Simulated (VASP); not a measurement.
# SiC (F-43m) in VASP: vibrations by perturbation theory with LDA

Aim: the vibrations by perturbation theory of SiC with LDA.

Program: VASP 6.6.1. These are calculated values, not measurements. Logs are shortened: lines on timing, memory, paths and dates and some standing lists are left out, and cuts for length are marked.

## (1) The cell of the first run

Symmetry: F-43m, No. 216, cubic system. Conventional cell: a = 4.329 Å, b = 4.329 Å, c = 4.329 Å, α = 90.00°, β = 90.00°, γ = 90.00°. Within 2.5 Å of Si (site symmetry -43m) lie 4 C at 1.87 Å. Within 2.5 Å of C (site symmetry -43m) lie 4 Si at 1.87 Å.

## (2) Vibrations by perturbation theory, LDA

Input file INCAR:

```
ALGO = Normal
EDIFF = 1E-8
ENCUT = 600
GGA = CA
GGA_COMPAT = False
IBRION = 8
ISIF = 2
ISMEAR = 0
LASPH = True
LCHARG = True
LEPSILON = True
LREAL = False
LWAVE = False
NBANDS = 11
NELM = 120
NSW = 1
PREC = Accurate
SIGMA = 0.01
```

Input file KPOINTS:

```
k-points
0
Gamma
  10 10 10
```

Input file POSCAR:

```
SiC
1.0
    0.0000000000      2.1644841279      2.1644841279
    2.1644841279      0.0000000000      2.1644841279
    2.1644841279      2.1644841279      0.0000000000
Si C
1 1
Direct
    0.0000000000      0.0000000000      0.0000000000
    0.2500000000      0.2500000000      0.2500000000
```

Potentials or basis: VASP PAW LDA potentials, release 64 (Si, C).

Run with:

```bash
cat potpaw_LDA.64/Si/POTCAR potpaw_LDA.64/C/POTCAR > POTCAR
mpirun -np 1 vasp_std > vasp.out
```

OUTCAR:

```text
EDIFF = 1E-8
   ENCUT = 600
   GGA = CA
   IBRION = 8
   ISIF = 2
   ISMEAR = 0
   LASPH = True
   LEPSILON = True
   LREAL = False
   NELM = 120
   NSW = 1
   PREC = Accurate

 ion  position               nearest neighbor table
   1  0.000  0.000  0.000-   2 1.87   2 1.87   2 1.87   2 1.87
   2  0.250  0.250  0.250-   1 1.87   1 1.87   1 1.87   1 1.87

  LATTYP: Found a face centered cubic cell.
 ALAT       =     4.3289682558

  Lattice vectors:

 A1 = (   0.0000000000,   2.1644841279,   2.1644841279)
 A2 = (   2.1644841279,   0.0000000000,   2.1644841279)
 A3 = (   2.1644841279,   2.1644841279,   0.0000000000)

Analysis of symmetry for initial positions (statically):
=====================================================================
 Subroutine PRICEL returns:
 Original cell was already a primitive cell.

 Routine SETGRP: Setting up the symmetry group for a
 face centered cubic supercell.

 Subroutine GETGRP returns: Found 24 space group operations
 (whereof 24 operations were pure point group operations)
 out of a pool of 48 trial point group operations.

The static configuration has the point symmetry T_d .

Analysis of symmetry for dynamics (positions and initial velocities):
=====================================================================
 Subroutine PRICEL returns:
 Original cell was already a primitive cell.

 Routine SETGRP: Setting up the symmetry group for a
 face centered cubic supercell.

 Subroutine GETGRP returns: Found 24 space group operations
 (whereof 24 operations were pure point group operations)
 out of a pool of 48 trial point group operations.

The dynamic configuration has the point symmetry T_d .

 Subroutine INISYM returns: Found 24 space group operations
 (whereof 24 operations are pure point group operations),
 and found     1 'primitive' translations

----------------------------------------------------------------------------------------

                                     Primitive cell

  volume of cell :      20.2812

  direct lattice vectors                    reciprocal lattice vectors
     0.000000000  2.164484128  2.164484128    -0.231001925  0.231001925  0.231001925
     2.164484128  0.000000000  2.164484128     0.231001925 -0.231001925  0.231001925
     2.164484128  2.164484128  0.000000000     0.231001925  0.231001925 -0.231001925

  length of vectors
     3.061042809  3.061042809  3.061042809     0.400107071  0.400107071  0.400107071

  position of ions in fractional coordinates (direct lattice)
     0.000000000  0.000000000  0.000000000
     0.250000000  0.250000000  0.250000000

  ion indices of the primitive-cell ions
   primitive index   ion index
                 1           1
                 2           2

----------------------------------------------------------------------------------------

 KPOINTS: k-points

Automatic generation of k-mesh.
 Grid dimensions read from file:
 generate k-points for:   10   10   10

 Generating k-lattice:

  Cartesian coordinates                     Fractional coordinates (reciprocal lattice)
    -0.023100192  0.023100192  0.023100192     0.100000000  0.000000000  0.000000000
     0.023100192 -0.023100192  0.023100192     0.000000000  0.100000000  0.000000000
[... 484 lines left out ...]
  ---------------------------------------------------
  free energy    TOTEN  =        -0.35367239 eV

  energy without entropy =       -0.35367239

------------------------ aborting loop because EDIFF is reached ----------------------------------------

--------------------------------------- Ionic step        2  -------------------------------------------

------------------------ aborting loop because EDIFF is reached ----------------------------------------

--------------------------------------- Ionic step        3  -------------------------------------------

------------------------ aborting loop because EDIFF is reached ----------------------------------------

 PIEZOELECTRIC TENSOR FIELD DIRECTION 3  (e Angst)
 -----------------------------------------------------------------------------
    -0.00064 -1.25068  0.00000           ( -0.00000 -0.05556  0.00000)
    -1.25068 -0.00064  0.00000           ( -0.05556 -0.00000  0.00000)
     0.00000  0.00000  0.00078           (  0.00000  0.00000 -0.00000)

 PIEZOELECTRIC TENSOR FIELD DIRECTION 3  (C/m^2)
 -----------------------------------------------------------------------------
    -0.00051 -0.98801  0.00000
    -0.98801 -0.00051  0.00000
     0.00000  0.00000  0.00061

--------------------------------------- Ionic step        4  -------------------------------------------

------------------------ aborting loop because EDIFF is reached ----------------------------------------

[... ionic steps 5 to 6 ...]

--------------------------------------- Ionic step        7  -------------------------------------------

 Free energy of the ion-electron system (eV)
  ---------------------------------------------------
  ---------------------------------------------------
  free energy    TOTEN  =        -0.12464242 eV

  energy without entropy =       -0.12464242

------------------------ aborting loop because EDIFF is reached ----------------------------------------

 INTERNAL STRAIN TENSOR  FOR ION    2  DIRECTION 1   (eV/Angst):
 -----------------------------------------------------------------------------
    -0.00822  0.00000  0.00000
     0.00000  0.00349 -8.69360
     0.00000 -8.69360  0.00349

 MACROSCOPIC STATIC DIELECTRIC TENSOR (including local field effects in DFT)
 ------------------------------------------------------
           6.969900    -0.000000     0.000000
          -0.000000     6.969900     0.000000
           0.000000    -0.000000     6.969900
 ------------------------------------------------------

 PIEZOELECTRIC TENSOR (including local field effects)  for field in x, y, z        (e  Angst)
          XX          YY          ZZ          XY          YZ          ZX
  --------------------------------------------------------------------------------
  x     0.00000    -0.00000    -0.00000     0.00000    -1.24809     0.00000
  y     0.00000    -0.00000    -0.00000     0.00000     0.00000    -1.24809
  z    -0.00000    -0.00000     0.00000    -1.24809     0.00000     0.00000

 PIEZOELECTRIC TENSOR (including local field effects)  for field in x, y, z        (C/m^2)
          XX          YY          ZZ          XY          YZ          ZX
  --------------------------------------------------------------------------------
  x     0.00000    -0.00000    -0.00000     0.00000    -0.98597     0.00000
  y     0.00000    -0.00000    -0.00000     0.00000     0.00000    -0.98597
  z    -0.00000    -0.00000     0.00000    -0.98597     0.00000     0.00000

 BORN EFFECTIVE CHARGES (including local field effects) (in |e|, cummulative output)
 ---------------------------------------------------------------------------------
 ion    1
    1     2.71558     0.00000     0.00000
    2     0.00000     2.71558     0.00000
    3     0.00000     0.00000     2.71558
 ion    2
    1    -2.71558     0.00000    -0.00000
    2    -0.00000    -2.71558    -0.00000
    3     0.00000    -0.00000    -2.71558

 INTERNAL STRAIN TENSOR FOR ION    2 for displacements in x,y,z  (eV/Angst):
          X           Y           Z          XY          YZ          ZX
  --------------------------------------------------------------------------------
  x    -0.00000     0.00000     0.00000     0.00000    -8.69360     0.00000
  y     0.00000    -0.00000     0.00000     0.00000     0.00000    -8.69360
  z     0.00000     0.00000    -0.00000    -8.69360     0.00000     0.00000

 SECOND DERIVATIVES (NOT SYMMETRIZED)
 ------------------------------------
               1X          1Y          1Z          2X          2Y          2Z
  1X   -19.690426    0.000000    0.000000   19.690426    0.000000    0.000000
  1Y     0.000000  -19.690426    0.000000    0.000000   19.690426    0.000000
  1Z     0.000000    0.000000  -19.690426    0.000000    0.000000   19.690426
  2X    19.690853    0.000000    0.000000  -19.690853    0.000000    0.000000
  2Y     0.000000   19.690853    0.000000    0.000000  -19.690853    0.000000
  2Z     0.000000    0.000000   19.690853    0.000000    0.000000  -19.690853

 Eigenvectors and eigenvalues of the dynamical matrix
 ----------------------------------------------------

   1 f  =   23.916923 THz   150.274459 2PiTHz  797.782676 cm-1    98.912401 meV
             X         Y         Z           dx          dy          dz
      0.000000  0.000000  0.000000    -0.547313    0.000000    0.000000
      1.082242  1.082242  1.082242     0.836928    0.000000    0.000000
[... 21 lines left out ...]
   6 f/i=    0.000119 THz     0.000746 2PiTHz    0.003958 cm-1     0.000491 meV
             X         Y         Z           dx          dy          dz
      0.000000  0.000000  0.000000    -0.836928    0.000000    0.000000
      1.082242  1.082242  1.082242    -0.547313    0.000000    0.000000

--------------------------------------------------------------------------------------------------------

 MACROSCOPIC STATIC DIELECTRIC TENSOR IONIC CONTRIBUTION
 ------------------------------------------------------
           3.341479     0.000000     0.000000
           0.000000     3.341479     0.000000
           0.000000     0.000000     3.341479
 ------------------------------------------------------

 ELASTIC MODULI CONTR FROM IONIC RELAXATION (kBar)
 Direction    XX          YY          ZZ          XY          YZ          ZX
 --------------------------------------------------------------------------------
 XX          -0.0000     -0.0000     -0.0000     -0.0000     -0.0000     -0.0000
 YY          -0.0000     -0.0000     -0.0000     -0.0000     -0.0000     -0.0000
 ZZ          -0.0000     -0.0000     -0.0000     -0.0000     -0.0000     -0.0000
 XY          -0.0000     -0.0000     -0.0000   -277.7126      0.0000      0.0000
 YZ          -0.0000     -0.0000     -0.0000      0.0000   -277.7126      0.0000
 ZX          -0.0000     -0.0000     -0.0000      0.0000      0.0000   -277.7126
 --------------------------------------------------------------------------------

 PIEZOELECTRIC TENSOR IONIC CONTR  for field in x, y, z        (C/m^2)
          XX          YY          ZZ          XY          YZ          ZX
  --------------------------------------------------------------------------------
  x     0.00000     0.00000     0.00000     0.00000     0.90644     0.00000
  y     0.00000     0.00000     0.00000     0.00000     0.00000     0.90644
  z     0.00000     0.00000     0.00000     0.90644     0.00000     0.00000
```

It took 2.2 min on 1 thread of Intel Xeon 8481C, shared host; peak memory 0.23 GiB.

Results:

```yaml
Electronic_dielectric_tensor_diagonal: 6.97
Born_charges_mean_of_the_diagonal: Si +2.72; C -2.72 e
Highest_phonon_frequency_at_Γ_LO-TO_splitting_left_out: 798 cm⁻¹
```

Phonon frequencies in cm⁻¹ (negative: imaginary):
```tsv
q point	frequencies
(0.000, 0.000, 0.000)	0 0 0 798 798 798
```

Electronic dielectric tensor:
```
6.97 0.00 0.00
0.00 6.97 0.00
0.00 0.00 6.97
```

Born effective charge tensors (e):
atom 1, Si
```
2.72 0.00 0.00
0.00 2.72 0.00
0.00 0.00 2.72
```
atom 2, C
```
-2.72  0.00  0.00
 0.00 -2.72  0.00
 0.00  0.00 -2.72
```
